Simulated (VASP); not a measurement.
# Si3N4 (P6_3/m) in VASP: further runs, part 2 of 2

VASP 6.6.1. The steps go on from the part before.

### 3 Single point, PBEsol

This run uses another cell than the first one, of 10.47 Å³/atom.

Contents of INCAR:

```
ALGO = Normal
EDIFF = 1E-6
ENCUT = 520
GGA = PS
ISIF = 2
ISMEAR = 0
LASPH = T
LCHARG = T
LELF = T
LREAL = F
LVHAR = T
LWAVE = F
NBANDS = 45
NELM = 100
PREC = Accurate
SIGMA = 0.02
```

Contents of KPOINTS:

```
k-points
0
Gamma
  6 6 8
```

Contents of POSCAR:

```
Si3N4
1.0
    7.6240699857      0.0000000000      0.0000000000
   -3.8120349928      6.6026382878      0.0000000000
    0.0000000000      0.0000000000      2.9105870511
Si N
6 8
Direct
    0.7675676605      0.1739277147      0.2500000000
    0.5936399459      0.7675676605      0.7500000000
    0.8260722853      0.5936399459      0.2500000000
    0.2324323395      0.8260722853      0.7500000000
    0.4063600541      0.2324323395      0.2500000000
    0.1739277147      0.4063600541      0.7500000000
    0.0296346692      0.3300009969      0.2500000000
    0.6996336723      0.0296346692      0.7500000000
    0.6699990031      0.6996336723      0.2500000000
    0.9703653308      0.6699990031      0.7500000000
    0.3003663277      0.9703653308      0.2500000000
    0.3300009969      0.3003663277      0.7500000000
    0.6666666667      0.3333333333      0.2500000000
    0.3333333333      0.6666666667      0.7500000000
```

Potentials or basis: VASP PAW PBE potentials, release 64 (Si, N).

Started as:

```bash
$ cat potpaw_PBE.64/Si/POTCAR potpaw_PBE.64/N/POTCAR > POTCAR
$ mpirun -np 1 vasp_std > vasp.out
```

OUTCAR:

```text
EDIFF = 1E-6
   ENCUT = 520
   GGA = PS
   ISIF = 2
   ISMEAR = 0
   LASPH = T
   LREAL = F
   NELM = 100
   PREC = Accurate

 ion  position               nearest neighbor table
   1  0.768  0.174  0.250-  13 1.73   8 1.74   8 1.74   7 1.74   3 3.00   5 3.00   6 3.06   6 3.06
                             2 3.06   2 3.06
   2  0.594  0.768  0.750-  14 1.73   9 1.74   9 1.74   8 1.74   4 3.00   6 3.00   3 3.06   3 3.06
                             1 3.06   1 3.06
   3  0.826  0.594  0.250-  13 1.73  10 1.74  10 1.74   9 1.74   1 3.00   5 3.00   2 3.06   2 3.06
                             4 3.06   4 3.06
   4  0.232  0.826  0.750-  14 1.73  11 1.74  11 1.74  10 1.74   6 3.00   2 3.00   3 3.06   3 3.06
                             5 3.06   5 3.06
   5  0.406  0.232  0.250-  13 1.73  12 1.74  12 1.74  11 1.74   1 3.00   3 3.00   6 3.06   6 3.06
                             4 3.06   4 3.06
   6  0.174  0.406  0.750-  14 1.73   7 1.74   7 1.74  12 1.74   4 3.00   2 3.00   5 3.06   5 3.06
                             1 3.06   1 3.06
   7  0.030  0.330  0.250-   6 1.74   6 1.74   1 1.74
   8  0.700  0.030  0.750-   1 1.74   1 1.74   2 1.74
   9  0.670  0.700  0.250-   2 1.74   2 1.74   3 1.74
  10  0.970  0.670  0.750-   3 1.74   3 1.74   4 1.74
  11  0.300  0.970  0.250-   4 1.74   4 1.74   5 1.74
  12  0.330  0.300  0.750-   5 1.74   5 1.74   6 1.74
  13  0.667  0.333  0.250-   1 1.73   3 1.73   5 1.73
  14  0.333  0.667  0.750-   4 1.73   6 1.73   2 1.73

  LATTYP: Found a hexagonal cell.
 ALAT       =     7.6240699857
 C/A-ratio  =     0.3817628978

  Lattice vectors:

 A1 = (   7.6240699857,   0.0000000000,   0.0000000000)
 A2 = (  -3.8120349928,   6.6026382878,   0.0000000000)
 A3 = (   0.0000000000,   0.0000000000,   2.9105870511)

Analysis of symmetry for initial positions (statically):
=====================================================================
 Subroutine PRICEL returns:
 Original cell was already a primitive cell.

 Routine SETGRP: Setting up the symmetry group for a
 hexagonal supercell.

 Subroutine GETGRP returns: Found 12 space group operations
 (whereof  6 operations were pure point group operations)
 out of a pool of 24 trial point group operations.

The static configuration has the point symmetry S_6 .
 The point group associated with its full space group is C_6h.

Analysis of symmetry for dynamics (positions and initial velocities):
=====================================================================
 Subroutine PRICEL returns:
 Original cell was already a primitive cell.

 Routine SETGRP: Setting up the symmetry group for a
 hexagonal supercell.

 Subroutine GETGRP returns: Found 12 space group operations
 (whereof  6 operations were pure point group operations)
 out of a pool of 24 trial point group operations.

The dynamic configuration has the point symmetry S_6 .
 The point group associated with its full space group is C_6h.

 Subroutine INISYM returns: Found 12 space group operations
 (whereof  6 operations are pure point group operations),
 and found     1 'primitive' translations

----------------------------------------------------------------------------------------

                                     Primitive cell

  volume of cell :     146.5160

  direct lattice vectors                    reciprocal lattice vectors
     7.624069986  0.000000000  0.000000000     0.131163539  0.075727304  0.000000000
[... 100 lines left out ...]
 SYSTEM =  unknown system
   PREC   = accura    normal or accurate (medium, high low for compatibility)
   ISTART =      0    job   : 0-new  1-cont  2-samecut
   ICHARG =      2    charge: 1-file 2-atom 10-const
   ISPIN  =      1    spin polarized calculation?
   LNONCOLLINEAR =      F non collinear calculations
   LSORBIT =      F    spin-orbit coupling
   LASPH  =      T    aspherical Exc in radial PAW
   ENCUT  =  520.0 eV  38.22 Ry    6.18 a.u.  14.18 14.18  5.41*2*pi/ulx,y,z
   NELM   =    100;   NELMIN=  2; NELMDL= -5     # of ELM steps
   EDIFF  = 0.1E-05   stopping-criterion for ELM
   LREAL  =      F    real-space projection
   EDIFFG = 0.1E-04   stopping-criterion for IOM
   NSW    =      0    number of steps for IOM
   IBRION =     -1    ionic relax: 0-MD 1-quasi-New 2-CG
   NFREE  =      0    steps in history (QN), initial steepest desc. (CG)
   ISIF   =      2    stress and relaxation
   ISYM   =      2    0-nonsym 1-usesym 2-fastsym
   POTIM  = 0.5000    time-step for ionic-motion
   TEBEG  =    0.0;   TEEND  =   0.0 temperature during run
   PSTRESS=    0.0 pullay stress
   NELECT =      64.0000    total number of electrons
   NUPDOWN=      -1.0000    fix difference up-down
   EMIN   =  10.00;   EMAX   =-10.00  energy-range for DOS
   EFERMI =   0.00;   METHOD = LEGACY
   ISMEAR =     0;   SIGMA  =   0.02  broadening in eV -4-tet -1-fermi 0-gaus
   EFERMI_NEDOS =   21; number of points for ismear=-14 and -15
   IALGO  =     38    algorithm
   IMIX   =      4    mixing-type and parameters
     AMIX     =   0.40;   BMIX     =  1.00
     AMIX_MAG =   1.60;   BMIX_MAG =  1.00
  volume/ion in A,a.u.               =      10.47        70.62
  Fermi-wavevector in a.u.,A,eV,Ry     =   1.242147  2.347318 20.992842  1.542930
  Thomas-Fermi vector in A             =   2.376515
   LORBIT       =      0    0 simple, 1 ext, 2 COOP (PROOUT), +10 PAW based schemes
   GGA     = PS    functional components
   LHFCALC =     F    Hartree Fock is set to
   AEXX    =    0.0000 exact exchange contribution
   IVDW    =     0    specifies the selected vdW correction
   LEPSILON=     F    determine dielectric tensor
   LRPA    =     F    only Hartree local field effects (RPA)
 non-spin polarized calculation
 Gauss-broadening in eV      SIGMA  =   0.02
  energy-cutoff  :      520.00
  volume of cell :      146.52
 maximum number of plane-waves:      3972
 NGX is ok and might be reduce to    60

 number of electron      63.9999992 magnetization

 Free energy of the ion-electron system (eV)
  ---------------------------------------------------
  ext. energy  EPLUGINS =         0.00000000
  ---------------------------------------------------
  free energy    TOTEN  =      -120.38609684 eV

  energy without entropy =     -120.38609684  energy(sigma->0) =     -120.38609684

 E-fermi :   6.7104     XC(G=0): -10.9922

 val. band max:        6.6061490524   @ k =   0.0000   0.0000   0.1250
 cond. band min:      10.7986289036   @ k =   0.0000   0.0000   0.0000
 fundamental gap:      4.1924798512
 Fermi energy:         6.7104410873

 k-point     1 :       0.0000    0.0000    0.0000
  band No.  band energies     occupation
      1     -11.5468      2.00000
      2     -10.0709      2.00000
      3     -10.0709      2.00000
      4      -9.4469      2.00000
      5      -9.3076      2.00000
      6      -9.3076      2.00000
[... 1117 lines left out ...]
     43      14.7530      0.00000
     44      14.7530      0.00000

 [... further k-points ...]

 [bands above 44 left out]

------------------------ aborting loop because EDIFF is reached ----------------------------------------

  FORCE on cell =-STRESS in cart. coord.  units (eV):
  Direction    XX          YY          ZZ          XY          YZ          ZX
  --------------------------------------------------------------------------------------
  -------------------------------------------------------------------------------------
  Total        0.2289941      0.2289941      0.1841018     -0.0000001      0.0000000      0.0000000
  in kB        2.5040899      2.5040899      2.0131852     -0.0000012      0.0000000      0.0000000
  external PRESSURE =       2.3404550 kB  Pullay stress =       0.0000000 kB

 VOLUME and BASIS-vectors are now :
 -----------------------------------------------------------------------------
  energy-cutoff  :      520.00
  volume of cell :      146.52
      direct lattice vectors                 reciprocal lattice vectors
     7.624069986  0.000000000  0.000000000     0.131163539  0.075727304  0.000000000
    -3.812034993  6.602638288  0.000000000     0.000000000  0.151454609  0.000000000
     0.000000000  0.000000000  2.910587051     0.000000000  0.000000000  0.343573301

 POSITION                                       TOTAL-FORCE (eV/Angst)
 -----------------------------------------------------------------------------------
      5.18897      1.14838      0.72765         0.000011      0.003196      0.000000
      1.59996      5.06797      2.18294        -0.002763      0.001608     -0.000000
      4.03506      3.91959      0.72765        -0.002774     -0.001589     -0.000000
     -1.37694      5.45426      2.18294        -0.000011     -0.003196     -0.000000
      2.21208      1.53467      0.72765         0.002763     -0.001608     -0.000000
     -0.22302      2.68305      2.18294         0.002774      0.001589     -0.000000
     -1.03204      2.17888      0.72765        -0.006136     -0.004854     -0.000000
      5.22109      0.19567      2.18294         0.001136     -0.007742      0.000000
      2.44109      4.61943      0.72765         0.007272     -0.002887     -0.000000
      4.84407      4.42376      2.18294         0.006136      0.004854     -0.000000
     -1.40905      6.40697      0.72765        -0.001136      0.007742     -0.000000
      1.37094      1.98321      2.18294        -0.007272      0.002887     -0.000000
      3.81203      2.20088      0.72765         0.000000     -0.000000      0.000000
     -0.00000      4.40176      2.18294         0.000000     -0.000000      0.000000
 -----------------------------------------------------------------------------------
    total drift:                               -0.000001      0.000000     -0.000000

  FREE ENERGIE OF THE ION-ELECTRON SYSTEM (eV)
  ---------------------------------------------------
  free  energy   TOTEN  =      -120.3860968352 eV

  energy  without entropy=     -120.3860968352  energy(sigma->0) =     -120.38609684
```

It took 3.2 min on 1 thread of Intel Xeon 8481C, shared host; peak memory 0.38 GiB.

What came out:

```yaml
Free_energy: -120.3861 eV
Pressure: 0.2 GPa
Largest_force: 0.008 eV/Å
Band_gap_on_the_k_mesh: 4.19 eV (least direct gap 4.38 eV)
```

Forces in eV/Å, atoms in the order of the input:
```
Si   0.000  0.003  0.000
Si  -0.003  0.002  0.000
Si  -0.003 -0.002  0.000
Si   0.000 -0.003  0.000
Si   0.003 -0.002  0.000
Si   0.003  0.002  0.000
N   -0.006 -0.005  0.000
N    0.001 -0.008  0.000
N    0.007 -0.003  0.000
N    0.006  0.005  0.000
N   -0.001  0.008  0.000
N   -0.007  0.003  0.000
N    0.000  0.000  0.000
N    0.000  0.000  0.000
```

Caveat: the PAW data sets were made with another functional, which shifts forces and pressure a little.
